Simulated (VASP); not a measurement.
# TmC (F-43m) in VASP: single point with PBEsol

Aim: the single point of TmC with PBEsol.

All numbers are computed with VASP 6.6.1; they aren't measurements. Logs are shortened: lines on timing, memory, paths and dates and some standing lists are left out, and cuts for length are marked.

### 1 The cell of the first run

Symmetry: F-43m, No. 216, cubic system. The conventional cell has a = 5.178 Å, b = 5.178 Å, c = 5.178 Å, α = 90.00°, β = 90.00°, γ = 90.00°. Within 3.0 Å of Tm (site symmetry -43m) lie 4 C at 2.24 Å. Within 3.0 Å of C (site symmetry -43m) lie 4 Tm at 2.24 Å.

### 2 Single point, PBEsol, collinear spin, ferromagnetic start (volume scaled by 0.960)

Contents of INCAR:

```
SYSTEM = TmC
  PREC = Accurate
  ENCUT = 520
  EDIFF = 1E-7
  ISMEAR = 0
  SIGMA = 0.05
  LREAL = .FALSE.
  LASPH = .TRUE.
  NELM = 150
  ALGO = Normal
  ISIF = 2
  LWAVE = .FALSE.
  LCHARG = .FALSE.
  ISPIN = 2
  MAGMOM = 1.79 0
  LORBIT = 11
  LMAXMIX = 6
  GGA = PS
  NBANDS = 24
```

Contents of KPOINTS:

```
Automatic mesh
0
G
  10 10 10
  0 0 0
```

Contents of POSCAR:

```
TmC
1.0
    0.0000000000      2.5892486204      2.5892486204
    2.5892486204      0.0000000000      2.5892486204
    2.5892486204      2.5892486204      0.0000000000
Tm C
1 1
Direct
    0.0000000000      0.0000000000      0.0000000000
    0.2500000000      0.2500000000      0.2500000000
```

Potentials or basis: VASP PAW PBE potentials, release 64 (Tm, C).

On the command line:

```console
> cat potpaw_PBE.64/Tm/POTCAR potpaw_PBE.64/C/POTCAR > POTCAR
> mpirun -np 1 vasp_std > vasp.out
```

OUTCAR:

```text
SYSTEM = TmC
   PREC = Accurate
   ENCUT = 520
   EDIFF = 1E-7
   ISMEAR = 0
   LREAL = .FALSE.
   LASPH = .TRUE.
   NELM = 150
   ISIF = 2
   ISPIN = 2
   LORBIT = 11
   GGA = PS

 ion  position               nearest neighbor table
   1  0.000  0.000  0.000-   2 2.24   2 2.24   2 2.24   2 2.24
   2  0.250  0.250  0.250-   1 2.24   1 2.24   1 2.24   1 2.24

  LATTYP: Found a face centered cubic cell.
 ALAT       =     5.1784972408

  Lattice vectors:

 A1 = (   0.0000000000,   2.5892486204,   2.5892486204)
 A2 = (   2.5892486204,   0.0000000000,   2.5892486204)
 A3 = (   2.5892486204,   2.5892486204,   0.0000000000)

Analysis of symmetry for initial positions (statically):
=====================================================================
 Subroutine PRICEL returns:
 Original cell was already a primitive cell.

 Routine SETGRP: Setting up the symmetry group for a
 face centered cubic supercell.

 Subroutine GETGRP returns: Found 24 space group operations
 (whereof 24 operations were pure point group operations)
 out of a pool of 48 trial point group operations.

The static configuration has the point symmetry T_d .

Analysis of symmetry for dynamics (positions and initial velocities):
=====================================================================
 Subroutine PRICEL returns:
 Original cell was already a primitive cell.

 Routine SETGRP: Setting up the symmetry group for a
 face centered cubic supercell.

 Subroutine GETGRP returns: Found 24 space group operations
 (whereof 24 operations were pure point group operations)
 out of a pool of 48 trial point group operations.

The dynamic configuration has the point symmetry T_d .

Analysis of structural, dynamic, and magnetic symmetry:
=====================================================================
 Subroutine PRICEL returns:
 Original cell was already a primitive cell.

 Routine SETGRP: Setting up the symmetry group for a
 face centered cubic supercell.

 Subroutine GETGRP returns: Found 24 space group operations
 (whereof 24 operations were pure point group operations)
 out of a pool of 48 trial point group operations.

The overall configuration has the point symmetry T_d .

 Subroutine INISYM returns: Found 24 space group operations
 (whereof 24 operations are pure point group operations),
 and found     1 'primitive' translations

----------------------------------------------------------------------------------------

                                     Primitive cell

  volume of cell :      34.7177

  direct lattice vectors                    reciprocal lattice vectors
     0.000000000  2.589248620  2.589248620    -0.193106215  0.193106215  0.193106215
     2.589248620  0.000000000  2.589248620     0.193106215 -0.193106215  0.193106215
     2.589248620  2.589248620  0.000000000     0.193106215  0.193106215 -0.193106215

  length of vectors
     3.661750515  3.661750515  3.661750515     0.334469775  0.334469775  0.334469775

  position of ions in fractional coordinates (direct lattice)
     0.000000000  0.000000000  0.000000000
     0.250000000  0.250000000  0.250000000

  ion indices of the primitive-cell ions
   primitive index   ion index
                 1           1
                 2           2

----------------------------------------------------------------------------------------

 KPOINTS: Automatic mesh

Automatic generation of k-mesh.
 Grid dimensions read from file:
 generate k-points for:   10   10   10

 Generating k-lattice:

  Cartesian coordinates                     Fractional coordinates (reciprocal lattice)
    -0.019310621  0.019310621  0.019310621     0.100000000  0.000000000  0.000000000
     0.019310621 -0.019310621  0.019310621     0.000000000  0.100000000  0.000000000
     0.019310621  0.019310621 -0.019310621     0.000000000  0.000000000  0.100000000

  Length of vectors
     0.033446978  0.033446978  0.033446978

  Shift w.r.t. Gamma in fractional coordinates (k-lattice)
     0.000000000  0.000000000  0.000000000

 Subroutine IBZKPT returns following result:
 ===========================================

 Found     47 irreducible k-points:

 Following reciprocal coordinates:
            Coordinates               Weight
  0.000000  0.000000  0.000000      1.000000
  0.100000  0.000000  0.000000      8.000000
  0.200000  0.000000  0.000000      8.000000
  0.300000  0.000000  0.000000      8.000000
  0.400000  0.000000  0.000000      8.000000
  0.500000  0.000000  0.000000      4.000000
[... 16 lines left out ...]
  0.300000  0.300000  0.000000      6.000000
  0.400000  0.300000  0.000000     24.000000
 [... further k-points ...]
   k-points           NKPTS =     47   k-points in BZ     NKDIM =     47   number of bands    NBANDS=     24
   number of dos      NEDOS =    301   number of ions     NIONS =      2
   total plane-waves  NPLWV =  21952
   dimension x,y,z NGX =    28 NGY =   28 NGZ =   28
   dimension x,y,z NGXF=    56 NGYF=   56 NGZF=   56
   ions per type =               1   1
   NGX,Y,Z   is equivalent  to a cutoff of  12.71, 12.71, 12.71 a.u.
   NGXF,Y,Z  is equivalent  to a cutoff of  25.42, 25.42, 25.42 a.u.
 SYSTEM =  TmC
   PREC   = accura    normal or accurate (medium, high low for compatibility)
   ISTART =      0    job   : 0-new  1-cont  2-samecut
   ICHARG =      2    charge: 1-file 2-atom 10-const
   ISPIN  =      2    spin polarized calculation?
   LNONCOLLINEAR =      F non collinear calculations
   LSORBIT =      F    spin-orbit coupling
   LASPH  =      T    aspherical Exc in radial PAW
   ENCUT  =  520.0 eV  38.22 Ry    6.18 a.u.   6.81  6.81  6.81*2*pi/ulx,y,z
   NELM   =    150;   NELMIN=  2; NELMDL= -5     # of ELM steps
   EDIFF  = 0.1E-06   stopping-criterion for ELM
   LREAL  =      F    real-space projection
   EDIFFG = 0.1E-05   stopping-criterion for IOM
   NSW    =      0    number of steps for IOM
   IBRION =     -1    ionic relax: 0-MD 1-quasi-New 2-CG
   NFREE  =      0    steps in history (QN), initial steepest desc. (CG)
   ISIF   =      2    stress and relaxation
   ISYM   =      2    0-nonsym 1-usesym 2-fastsym
   POTIM  = 0.5000    time-step for ionic-motion
   TEBEG  =    0.0;   TEEND  =   0.0 temperature during run
   PSTRESS=    0.0 pullay stress
   NELECT =      27.0000    total number of electrons
   NUPDOWN=      -1.0000    fix difference up-down
   EMIN   =  10.00;   EMAX   =-10.00  energy-range for DOS
   EFERMI =   0.00;   METHOD = LEGACY
   ISMEAR =     0;   SIGMA  =   0.05  broadening in eV -4-tet -1-fermi 0-gaus
   EFERMI_NEDOS =   21; number of points for ismear=-14 and -15
   IALGO  =     38    algorithm
   IMIX   =      4    mixing-type and parameters
     AMIX     =   0.40;   BMIX     =  1.00
     AMIX_MAG =   1.60;   BMIX_MAG =  1.00
  volume/ion in A,a.u.               =      17.36       117.14
  Fermi-wavevector in a.u.,A,eV,Ry     =   1.505494  2.844971 30.837766  2.266512
  Thomas-Fermi vector in A             =   2.616335
   LORBIT       =     11    0 simple, 1 ext, 2 COOP (PROOUT), +10 PAW based schemes
   GGA     = PS    functional components
   LHFCALC =     F    Hartree Fock is set to
   AEXX    =    0.0000 exact exchange contribution
   IVDW    =     0    specifies the selected vdW correction
   LEPSILON=     F    determine dielectric tensor
   LRPA    =     F    only Hartree local field effects (RPA)
 spin polarized calculation
 Gauss-broadening in eV      SIGMA  =   0.05
  energy-cutoff  :      520.00
  volume of cell :       34.72
 maximum number of plane-waves:       951
   NGX = 13   NGY = 13   NGZ = 13

 number of electron      27.0000013 magnetization       1.7652735

 Free energy of the ion-electron system (eV)
  ---------------------------------------------------
  ext. energy  EPLUGINS =         0.00000000
  ---------------------------------------------------
  free energy    TOTEN  =       -12.55779397 eV

  energy without entropy =      -12.54667563  energy(sigma->0) =      -12.55223480

 E-fermi :   1.5941     XC(G=0): -11.0196

 val. band max:        1.5895586179   @ k =   0.3000   0.2000   0.0000
 cond. band min:       1.5944075899   @ k =  -0.3000   0.2000   0.0000
 fundamental gap:      0.0048489720
 Fermi energy:         1.5940953734

 spin component 1

 k-point     1 :       0.0000    0.0000    0.0000
  band No.  band energies     occupation
      1     -47.9496      1.00000
      2     -20.8351      1.00000
      3     -20.8351      1.00000
      4     -20.8351      1.00000
      5      -8.1474      1.00000
      6      -0.2160      1.00000
[... 16 lines left out ...]
     23      16.9937      0.00000
     24      16.9937      0.00000

 k-point     2 :       0.1000    0.0000    0.0000
  band No.  band energies     occupation
      1     -47.9471      1.00000
      2     -20.8931      1.00000
      3     -20.8425      1.00000
      4     -20.8425      1.00000
      5      -7.9959      1.00000
      6      -0.3147      1.00000
[... 16 lines left out ...]
     23      16.9292      0.00000
     24      16.9292      0.00000

 k-point     3 :       0.2000    0.0000    0.0000
  band No.  band energies     occupation
      1     -47.9406      1.00000
      2     -21.0407      1.00000
      3     -20.8618      1.00000
      4     -20.8618      1.00000
      5      -7.6084      1.00000
      6      -0.4923      1.00000
[... 16 lines left out ...]
     23      17.0339      0.00000
     24      17.0339      0.00000
[... 514 lines left out ...]
 k-point    23 :       0.3000    0.3000    0.0000
  band No.  band energies     occupation
      1     -47.9269      1.00000
      2     -21.2118      1.00000
      3     -20.9647      1.00000
      4     -20.9647      1.00000
      5      -6.7994      1.00000
      6      -1.2284      1.00000
[... 16 lines left out ...]
     23      15.9693      0.00000
     24      15.9693      0.00000

 k-point    24 :       0.4000    0.3000    0.0000
  band No.  band energies     occupation
      1     -47.9218      1.00000
      2     -21.2870      1.00000
      3     -21.0045      1.00000
      4     -20.9870      1.00000
      5      -6.5170      1.00000
      6      -1.2456      1.00000
[... 16 lines left out ...]
     23      16.7587      0.00000
     24      17.5506      0.00000

 [... further k-points ...]

 spin component 2

 k-point     1 :       0.0000    0.0000    0.0000
  band No.  band energies     occupation
      1     -47.2608      1.00000
      2     -20.3388      1.00000
      3     -20.3388      1.00000
      4     -20.3388      1.00000
      5      -7.9978      1.00000
      6       0.1920      1.00000
[... 16 lines left out ...]
     23      17.1784      0.00000
     24      17.1784      0.00000

 k-point     2 :       0.1000    0.0000    0.0000
  band No.  band energies     occupation
      1     -47.2582      1.00000
      2     -20.4001      1.00000
      3     -20.3466      1.00000
      4     -20.3466      1.00000
      5      -7.8430      1.00000
      6       0.0294      1.00000
[... 16 lines left out ...]
     23      17.1057      0.00000
     24      17.1057      0.00000

 k-point     3 :       0.2000    0.0000    0.0000
  band No.  band energies     occupation
      1     -47.2513      1.00000
      2     -20.5559      1.00000
      3     -20.3668      1.00000
      4     -20.3668      1.00000
      5      -7.4481      1.00000
      6      -0.2342      1.00000
[... 16 lines left out ...]
     23      17.1927      0.00000
     24      17.1927      0.00000
[... 514 lines left out ...]
 k-point    23 :       0.3000    0.3000    0.0000
  band No.  band energies     occupation
      1     -47.2368      1.00000
      2     -20.7360      1.00000
      3     -20.4747      1.00000
      4     -20.4747      1.00000
      5      -6.6251      1.00000
      6      -1.0565      1.00000
[... 16 lines left out ...]
     23      16.1143      0.00000
     24      16.1143      0.00000

 k-point    24 :       0.4000    0.3000    0.0000
  band No.  band energies     occupation
      1     -47.2314      1.00000
      2     -20.8149      1.00000
      3     -20.5164      1.00000
      4     -20.4980      1.00000
      5      -6.3389      1.00000
      6      -1.0722      1.00000
[... 16 lines left out ...]
     23      16.9195      0.00000
     24      17.7453      0.00000

 [... further k-points ...]
[... 5 lines left out ...]
  --------------------------------------------------------------------------------------
  -------------------------------------------------------------------------------------
  Total        0.9007572      0.9007572      0.9007572     -0.0000000      0.0000000      0.0000000
  in kB       41.5687593     41.5687593     41.5687593     -0.0000000      0.0000000      0.0000000
  external PRESSURE =      41.5687593 kB  Pullay stress =       0.0000000 kB

 VOLUME and BASIS-vectors are now :
 -----------------------------------------------------------------------------
  energy-cutoff  :      520.00
  volume of cell :       34.72
      direct lattice vectors                 reciprocal lattice vectors
     0.000000000  2.589248620  2.589248620    -0.193106215  0.193106215  0.193106215
     2.589248620  0.000000000  2.589248620     0.193106215 -0.193106215  0.193106215
     2.589248620  2.589248620  0.000000000     0.193106215  0.193106215 -0.193106215

 POSITION                                       TOTAL-FORCE (eV/Angst)
 -----------------------------------------------------------------------------------
      0.00000      0.00000      0.00000        -0.000000     -0.000000     -0.000000
      1.29462      1.29462      1.29462         0.000000      0.000000      0.000000
 -----------------------------------------------------------------------------------
    total drift:                               -0.000000     -0.000000     -0.000000

  FREE ENERGIE OF THE ION-ELECTRON SYSTEM (eV)
  ---------------------------------------------------
  free  energy   TOTEN  =       -12.5577939670 eV

  energy  without entropy=      -12.5466756321  energy(sigma->0) =      -12.55223480

 total charge

# of ion       s       p       d       f       tot
--------------------------------------------------
    1        2.192   6.030   0.772  12.254  21.248
    2        0.940   1.384   0.000   0.000   2.324
--------------------------------------------------
tot          3.132   7.413   0.772  12.254  23.572

 magnetization (x)

# of ion       s       p       d       f       tot
--------------------------------------------------
    1        0.011  -0.015   0.070   1.551   1.618
    2        0.001   0.055   0.000   0.000   0.055
--------------------------------------------------
tot          0.012   0.040   0.070   1.551   1.673
```

It took 4.1 min on 1 thread of Intel Xeon Platinum 8488C (Sapphire Rapids), shared host; peak memory 0.23 GiB.

Results:

| Quantity | Value |
| --- | --- |
| Free energy | -12.5578 eV |
| Pressure | 4.2 GPa |
| Net moment | 1.77 μB per cell |
| Site moments | Tm +1.62; C +0.06 μB |
| Valence electrons inside the program's atomic spheres | Tm 21.25; C 2.32 |

Levels at points of the mesh, in eV from the Fermi level:
Spin up:
| k point | band 12 | band 13 | band 14 | band 15 | band 16 | band 17 | band 18 | band 19 |
| --- | --- | --- | --- | --- | --- | --- | --- | --- |
| (0.00, 0.00, 0.00) | -1.48 | -0.79 | -0.79 | -0.79 | 3.86 | 5.86 | 5.86 | 10.09 |
| (0.50, 0.00, 0.00) | -1.32 | -1.23 | -0.46 | -0.46 | 5.32 | 6.42 | 6.42 | 7.31 |
| (0.50, 0.50, 0.00) | -1.25 | -1.23 | 0.79 | 0.79 | 2.20 | 5.87 | 7.86 | 8.15 |
Spin down:
```csv
k point,band 9,band 10,band 11,band 12,band 13,band 14,band 15,band 16,band 17,band 18
"(0.00, 0.00, 0.00)",-0.69,-0.06,-0.06,-0.06,0.05,0.05,0.05,4.07,6.05,6.05
"(0.50, 0.00, 0.00)",-0.47,-0.36,-0.15,-0.15,0.05,0.22,0.22,5.54,6.61,6.61
"(0.50, 0.50, 0.00)",-0.43,-0.25,-0.24,-0.24,-0.06,1.20,1.20,2.41,6.04,8.07
```

Caveat: the magnetic or orbital state may not be the lowest; the PAW data sets were made with another functional, which shifts forces and pressure a little; spin-orbit coupling is left out, which moves the levels of the heavy elements; without U or exact exchange the f levels are misplaced, which can close gaps and shift moments and volumes. The state reached can hang on the start; a lower one may exist.
